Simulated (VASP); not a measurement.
# FeO (Fm-3m) in VASP: a series of runs

Runs on FeO. Level: LDA+U. Tasks: single point.

Program: VASP 6.6.1. These are calculated values, not measurements. Logs are shortened: lines on timing, memory, paths and dates and some standing lists are left out, and cuts for length are marked.

**1. The cell of the first run**

Symmetry: Fm-3m, No. 225, cubic system. The conventional cell has a = 4.311 Å, b = 4.311 Å, c = 4.311 Å, α = 90.00°, β = 90.00°, γ = 90.00°. Fe (site symmetry m-3m) has 6 O at 2.16 Å within 2.9 Å. Within 2.9 Å of O (site symmetry m-3m) lie 6 Fe at 2.16 Å.

**2. Single point, LDA+U, collinear spin, ferromagnetic start**

The input, INCAR:

```
SYSTEM = FeO
ALGO     = Normal         ! electronic algorithm
EDIFF    = 1E-6           ! SCF threshold, eV
ENCUT    = 600            ! plane-wave cutoff, eV
GGA_COMPAT= .FALSE.      
ISIF     = 2              ! what is computed and relaxed
ISMEAR   = -5             ! smearing method
ISPIN    = 2              ! spin polarisation
LASPH    = .TRUE.         ! aspherical terms in the spheres
LCHARG   = .TRUE.         ! write CHGCAR
LDAU     = .TRUE.         ! DFT+U
LDAUJ    = 0 0          
LDAUL    = 2 -1           ! shell
LDAUPRINT= 1            
LDAUTYPE = 2            
LDAUU    = 3 0            ! U, eV
LELF     = .TRUE.         ! ELF
LMAXMIX  = 4              ! l up to which the mixer works
LORBIT   = 11             ! projections on sites
LREAL    = .FALSE.        ! projectors in reciprocal space
LVHAR    = .TRUE.       
LWAVE    = .FALSE.        ! write WAVECAR
MAGMOM   = 3.83 0.31      ! initial moments
NBANDS   = 18             ! bands
NELM     = 200            ! most SCF steps
PREC     = Accurate       ! precision mode
SIGMA    = 0.05           ! smearing width, eV
```

The input, KPOINTS:

```
k-points
0
G
  11 11 11
  0 0 0
```

The input, POSCAR:

```
FeO
1.0
    0.0000000000      2.1554000000      2.1554000000
    2.1554000000      0.0000000000      2.1554000000
    2.1554000000      2.1554000000      0.0000000000
Fe O
1 1
Direct
    0.0000000000      0.0000000000      0.0000000000
    0.5000000000      0.5000000000      0.5000000000
```

Potentials or basis: VASP PAW LDA potentials, release 64 (Fe, O).

Run with:

```
$ cat potpaw_LDA.64/Fe/POTCAR potpaw_LDA.64/O/POTCAR > POTCAR
$ mpirun -np 1 vasp_std > vasp.out
```

OUTCAR:

```text
SYSTEM = FeO
   EDIFF = 1E-6
   ENCUT = 600
   ISIF = 2
   ISMEAR = -5
   ISPIN = 2
   LASPH = .TRUE.
   LORBIT = 11
   LREAL = .FALSE.
   NELM = 200
   PREC = Accurate

 ion  position               nearest neighbor table
   1  0.000  0.000  0.000-   2 2.16   2 2.16   2 2.16   2 2.16   2 2.16   2 2.16
   2  0.500  0.500  0.500-   1 2.16   1 2.16   1 2.16   1 2.16   1 2.16   1 2.16

  LATTYP: Found a face centered cubic cell.
 ALAT       =     4.3108000000

  Lattice vectors:

 A1 = (   0.0000000000,   2.1554000000,   2.1554000000)
 A2 = (   2.1554000000,   0.0000000000,   2.1554000000)
 A3 = (   2.1554000000,   2.1554000000,   0.0000000000)

Analysis of symmetry for initial positions (statically):
=====================================================================
 Subroutine PRICEL returns:
 Original cell was already a primitive cell.

 Routine SETGRP: Setting up the symmetry group for a
 face centered cubic supercell.

 Subroutine GETGRP returns: Found 48 space group operations
 (whereof 48 operations were pure point group operations)
 out of a pool of 48 trial point group operations.

The static configuration has the point symmetry O_h .

Analysis of symmetry for dynamics (positions and initial velocities):
=====================================================================
 Subroutine PRICEL returns:
 Original cell was already a primitive cell.

 Routine SETGRP: Setting up the symmetry group for a
 face centered cubic supercell.

 Subroutine GETGRP returns: Found 48 space group operations
 (whereof 48 operations were pure point group operations)
 out of a pool of 48 trial point group operations.

The dynamic configuration has the point symmetry O_h .

Analysis of structural, dynamic, and magnetic symmetry:
=====================================================================
 Subroutine PRICEL returns:
 Original cell was already a primitive cell.

 Routine SETGRP: Setting up the symmetry group for a
 face centered cubic supercell.

 Subroutine GETGRP returns: Found 48 space group operations
 (whereof 48 operations were pure point group operations)
 out of a pool of 48 trial point group operations.

The overall configuration has the point symmetry O_h .

 Subroutine INISYM returns: Found 48 space group operations
 (whereof 48 operations are pure point group operations),
 and found     1 'primitive' translations

----------------------------------------------------------------------------------------

                                     Primitive cell

  volume of cell :      20.0269

  direct lattice vectors                    reciprocal lattice vectors
     0.000000000  2.155400000  2.155400000    -0.231975503  0.231975503  0.231975503
     2.155400000  0.000000000  2.155400000     0.231975503 -0.231975503  0.231975503
     2.155400000  2.155400000  0.000000000     0.231975503  0.231975503 -0.231975503

  length of vectors
     3.048195912  3.048195912  3.048195912     0.401793358  0.401793358  0.401793358

  position of ions in fractional coordinates (direct lattice)
     0.000000000  0.000000000  0.000000000
     0.500000000  0.500000000  0.500000000

  ion indices of the primitive-cell ions
   primitive index   ion index
                 1           1
                 2           2

----------------------------------------------------------------------------------------

[... 63 lines left out ...]
   ISTART =      0    job   : 0-new  1-cont  2-samecut
   ICHARG =      2    charge: 1-file 2-atom 10-const
   ISPIN  =      2    spin polarized calculation?
   LNONCOLLINEAR =      F non collinear calculations
   LSORBIT =      F    spin-orbit coupling
   LASPH  =      T    aspherical Exc in radial PAW
   ENCUT  =  600.0 eV  44.10 Ry    6.64 a.u.   6.09  6.09  6.09*2*pi/ulx,y,z
   NELM   =    200;   NELMIN=  2; NELMDL= -5     # of ELM steps
   EDIFF  = 0.1E-05   stopping-criterion for ELM
   LREAL  =      F    real-space projection
   EDIFFG = 0.1E-04   stopping-criterion for IOM
   NSW    =      0    number of steps for IOM
   IBRION =     -1    ionic relax: 0-MD 1-quasi-New 2-CG
   NFREE  =      0    steps in history (QN), initial steepest desc. (CG)
   ISIF   =      2    stress and relaxation
   ISYM   =      2    0-nonsym 1-usesym 2-fastsym
   POTIM  = 0.5000    time-step for ionic-motion
   TEBEG  =    0.0;   TEEND  =   0.0 temperature during run
   PSTRESS=    0.0 pullay stress
   NELECT =      14.0000    total number of electrons
   NUPDOWN=      -1.0000    fix difference up-down
   EMIN   =  10.00;   EMAX   =-10.00  energy-range for DOS
   EFERMI =   0.00;   METHOD = LEGACY
   ISMEAR =    -5;   SIGMA  =   0.05  broadening in eV -4-tet -1-fermi 0-gaus
   EFERMI_NEDOS =   21; number of points for ismear=-14 and -15
   IALGO  =     38    algorithm
   IMIX   =      4    mixing-type and parameters
     AMIX     =   0.40;   BMIX     =  1.00
     AMIX_MAG =   1.60;   BMIX_MAG =  1.00
  volume/ion in A,a.u.               =      10.01        67.57
  Fermi-wavevector in a.u.,A,eV,Ry     =   1.452935  2.745650 28.722187  2.111021
  Thomas-Fermi vector in A             =   2.570260
   LORBIT       =     11    0 simple, 1 ext, 2 COOP (PROOUT), +10 PAW based schemes
 LDA+U is selected, type is set to LDAUTYPE =  2
   angular momentum for each species LDAUL =     2   -1
   U (eV)           for each species LDAUU =   3.0  0.0
   J (eV)           for each species LDAUJ =   0.0  0.0
   GGA     = CA    functional components
   LHFCALC =     F    Hartree Fock is set to
   AEXX    =    0.0000 exact exchange contribution
   IVDW    =     0    specifies the selected vdW correction
   LEPSILON=     F    determine dielectric tensor
   LRPA    =     F    only Hartree local field effects (RPA)
 spin polarized calculation
 Fermi weights with tetrahedron method with Bloechl corrections
  energy-cutoff  :      600.00
  volume of cell :       20.03
 maximum number of plane-waves:       678
   NGX = 13   NGY = 13   NGZ = 13

atom =   1  type =  1  l = 2

 onsite density matrix

spin component  1

  0.9621  0.0000 -0.0000 -0.0000  0.0000
  0.0000  0.9621  0.0000 -0.0000 -0.0000
 -0.0000  0.0000  1.0092 -0.0000 -0.0000
 -0.0000 -0.0000 -0.0000  0.9621  0.0000
  0.0000 -0.0000 -0.0000  0.0000  1.0092

spin component  2

  0.3184  0.0000  0.0000 -0.0000  0.0000
  0.0000  0.3184  0.0000 -0.0000 -0.0000
  0.0000  0.0000  0.1312 -0.0000 -0.0000
 -0.0000 -0.0000 -0.0000  0.3184  0.0000
  0.0000 -0.0000 -0.0000  0.0000  0.1312

 occupancies and eigenvectors

  o =  0.1312  v =  0.0000  0.0000  0.0000  0.0000  0.0000  0.0000  0.0000  1.0000  0.0000  0.0032      0.0000  0.0000  0.0000  0.0000  0.0000  0.0000  0.0000  0.0000  0.0000  0.0000
  o =  0.1312  v =  0.0000  0.0000  0.0000  0.0000  0.0000  0.0000 -0.0000 -0.0032 -0.0000  1.0000      0.0000  0.0000  0.0000  0.0000  0.0000  0.0000  0.0000  0.0000  0.0000  0.0000
  o =  0.3184  v =  0.0000  0.0000  0.0000  0.0000  0.0000  1.0000  0.0000  0.0000  0.0000  0.0000      0.0000  0.0000  0.0000  0.0000  0.0000  0.0000  0.0000  0.0000  0.0000  0.0000
  o =  0.3184  v =  0.0000  0.0000  0.0000  0.0000  0.0000  0.0000 -0.0293  0.0000 -0.9996 -0.0000      0.0000  0.0000  0.0000  0.0000  0.0000  0.0000  0.0000  0.0000  0.0000  0.0000
  o =  0.3184  v =  0.0000  0.0000  0.0000  0.0000  0.0000  0.0000 -0.9996  0.0000  0.0293 -0.0000      0.0000  0.0000  0.0000  0.0000  0.0000  0.0000  0.0000  0.0000  0.0000  0.0000
  o =  0.9621  v =  0.0000  0.8965  0.0000  0.4431 -0.0000  0.0000  0.0000  0.0000  0.0000  0.0000      0.0000  0.0000  0.0000  0.0000  0.0000  0.0000  0.0000  0.0000  0.0000  0.0000
  o =  0.9621  v =  1.0000  0.0000  0.0000  0.0000  0.0000  0.0000  0.0000  0.0000  0.0000  0.0000      0.0000  0.0000  0.0000  0.0000  0.0000  0.0000  0.0000  0.0000  0.0000  0.0000
  o =  0.9621  v =  0.0000  0.4431  0.0000 -0.8965 -0.0000  0.0000  0.0000  0.0000  0.0000  0.0000      0.0000  0.0000  0.0000  0.0000  0.0000  0.0000  0.0000  0.0000  0.0000  0.0000
  o =  1.0092  v =  0.0000  0.0000  0.0934  0.0000  0.9956  0.0000  0.0000  0.0000  0.0000  0.0000      0.0000  0.0000  0.0000  0.0000  0.0000  0.0000  0.0000  0.0000  0.0000  0.0000
  o =  1.0092  v =  0.0000  0.0000 -0.9956 -0.0000  0.0934  0.0000  0.0000  0.0000  0.0000  0.0000      0.0000  0.0000  0.0000  0.0000  0.0000  0.0000  0.0000  0.0000  0.0000  0.0000

 number of electron      13.9999998 magnetization       4.0000664

 Free energy of the ion-electron system (eV)
  ---------------------------------------------------
  ext. energy  EPLUGINS =         0.00000000
  ---------------------------------------------------
  free energy    TOTEN  =       -14.85641880 eV

  energy without entropy =      -14.85641880  energy(sigma->0) =      -14.85641880

 E-fermi :   6.1857     XC(G=0): -12.6167

 val. band max:        6.2081475765   @ k =  -0.3636   0.2727   0.0909
 cond. band min:       6.1022891567   @ k =  -0.2727   0.0909   0.0000
 fundamental gap:     -0.1058584199
 Fermi energy:         6.1856683814

 spin component 1

 k-point     1 :       0.0000    0.0000    0.0000
  band No.  band energies     occupation
      1     -14.3903      1.00000
      2       0.7151      1.00000
      3       0.7151      1.00000
      4       0.7151      1.00000
      5       0.7772      1.00000
      6       0.7772      1.00000
[... 1001 lines left out ...]
     17      33.2087      0.00000
     18      35.2575      0.00000

 [... further k-points ...]
[... 5 lines left out ...]
  --------------------------------------------------------------------------------------
  -------------------------------------------------------------------------------------
  Total       -1.9946576     -1.9946576     -1.9946576      0.0000000     -0.0000000      0.0000000
  in kB     -159.5751706   -159.5751706   -159.5751706      0.0000000     -0.0000000      0.0000000
  external PRESSURE =    -159.5751706 kB  Pullay stress =       0.0000000 kB

 VOLUME and BASIS-vectors are now :
 -----------------------------------------------------------------------------
  energy-cutoff  :      600.00
  volume of cell :       20.03
      direct lattice vectors                 reciprocal lattice vectors
     0.000000000  2.155400000  2.155400000    -0.231975503  0.231975503  0.231975503
     2.155400000  0.000000000  2.155400000     0.231975503 -0.231975503  0.231975503
     2.155400000  2.155400000  0.000000000     0.231975503  0.231975503 -0.231975503

 POSITION                                       TOTAL-FORCE (eV/Angst)
 -----------------------------------------------------------------------------------
      0.00000      0.00000      0.00000        -0.000000     -0.000000     -0.000000
      2.15540      2.15540      2.15540         0.000000      0.000000      0.000000
 -----------------------------------------------------------------------------------
    total drift:                                0.000000     -0.000000      0.000000

  FREE ENERGIE OF THE ION-ELECTRON SYSTEM (eV)
  ---------------------------------------------------
  free  energy   TOTEN  =       -14.8564188046 eV

  energy  without entropy=      -14.8564188046  energy(sigma->0) =      -14.85641880

 total charge

# of ion       s       p       d       tot
------------------------------------------
    1        0.298   0.371   6.099   6.767
    2        1.538   3.429   0.000   4.966
--------------------------------------------------
tot          1.835   3.800   6.099  11.734

 magnetization (x)

# of ion       s       p       d       tot
------------------------------------------
    1        0.023   0.020   3.684   3.727
    2        0.024   0.220   0.000   0.244
--------------------------------------------------
tot          0.047   0.240   3.684   3.971
```

It took 50 s on 1 thread of Intel Xeon 8259CL, shared host; peak memory 0.16 GiB.

What came out:

| Item | Value |
| --- | --- |
| Free energy | -14.8564 eV |
| Pressure | -16.0 GPa |
| Band gap on the k mesh | zero (filled and empty bands overlap) |
| Net moment | 4.00 μB per cell |
| Site moments | Fe +3.73; O +0.24 μB |
| Valence electrons inside the program's atomic spheres | Fe 6.77; O 4.97 |

Eigenvalues of the final occupation matrices:
```tsv
site	spin	trace	eigenvalues
site 1 d	1	4.90	0.96 0.96 0.96 1.01 1.01
site 1 d	2	1.22	0.13 0.13 0.32 0.32 0.32
```

Caveat: the cell stands under tension; a cell with one magnetic atom can't hold antiferromagnetic order, which such compounds often take; tetrahedron occupations give inexact forces and stress in metals. The state reached can hang on the start; a lower one may exist.

**3. Single point, LDA+U, collinear spin, ferromagnetic start**

This run uses another cell than the first one, of 11.52 Å³/atom.

The input, INCAR:

```
ALGO = Normal ; EDIFF = 1E-6
ENCUT = 520 ; ISIF = 2
ISMEAR = -5 ; ISPIN = 2
LASPH = T ; LCHARG = T
LDAU = T ; LDAUJ = 0 0
LDAUL = 2 -1 ; LDAUPRINT = 1
LDAUTYPE = 2 ; LDAUU = 2 0
LELF = T ; LMAXMIX = 4
LORBIT = 11 ; LREAL = F
LVHAR = T ; LWAVE = F
MAGMOM = 3 0 ; NBANDS = 18
NELM = 150 ; PREC = Accurate
SIGMA = 0.05
```

The input, KPOINTS:

```
k-points
0
Gamma
  11 11 11
```

The input, POSCAR:

```
FeO
1.0
    0.0000000000      2.2581900629      2.2581900629
    2.2581900629      0.0000000000      2.2581900629
    2.2581900629      2.2581900629      0.0000000000
Fe O
1 1
Direct
    0.0000000000      0.0000000000      0.0000000000
    0.5000000000      0.5000000000      0.5000000000
```

Potentials or basis: VASP PAW LDA potentials, release 64 (Fe, O).

Run with:

```
$ cat potpaw_LDA.64/Fe/POTCAR potpaw_LDA.64/O/POTCAR > POTCAR
$ mpirun -np 1 vasp_std > vasp.out
```

It took 15 s on 1 thread of Intel Xeon 6975P-C (Granite Rapids), shared host; peak memory 0.16 GiB.

The run converged. Its results:

* Free energy: -14.8961 eV
* Pressure: -30.9 GPa
* Band gap on the k mesh: zero (filled and empty bands overlap)
* Net moment: 4.01 μB per cell
* Site moments: Fe +3.69; O +0.24 μB
* Valence electrons inside the program's atomic spheres: Fe 6.56; O 4.89

Levels at points of the mesh, in eV from the Fermi level:
Spin up:
```csv
k point,band 7,band 8,band 9,band 10,band 11,band 12
"(0.00, 0.00, 0.00)",-3.36,-3.36,-3.36,-0.66,14.70,15.16
```
Spin down:
```
           k point  band 1  band 2  band 3  band 4  band 5  band 6  band 7  band 8  band 9  band 10
(0.00, 0.00, 0.00)  -18.95   -2.89   -2.89   -2.89   -0.57   -0.57   -0.57    0.05    0.41     0.41
```

Eigenvalues of the final occupation matrices:
| site | spin | trace | eigenvalues |
| --- | --- | --- | --- |
| site 1 d | 1 | 4.84 | 0.95 0.95 0.95 0.99 0.99 |
| site 1 d | 2 | 1.19 | 0.12 0.12 0.32 0.32 0.32 |

Caveat: the cell stands under tension; a cell with one magnetic atom can't hold antiferromagnetic order, which such compounds often take; tetrahedron occupations give inexact forces and stress in metals.
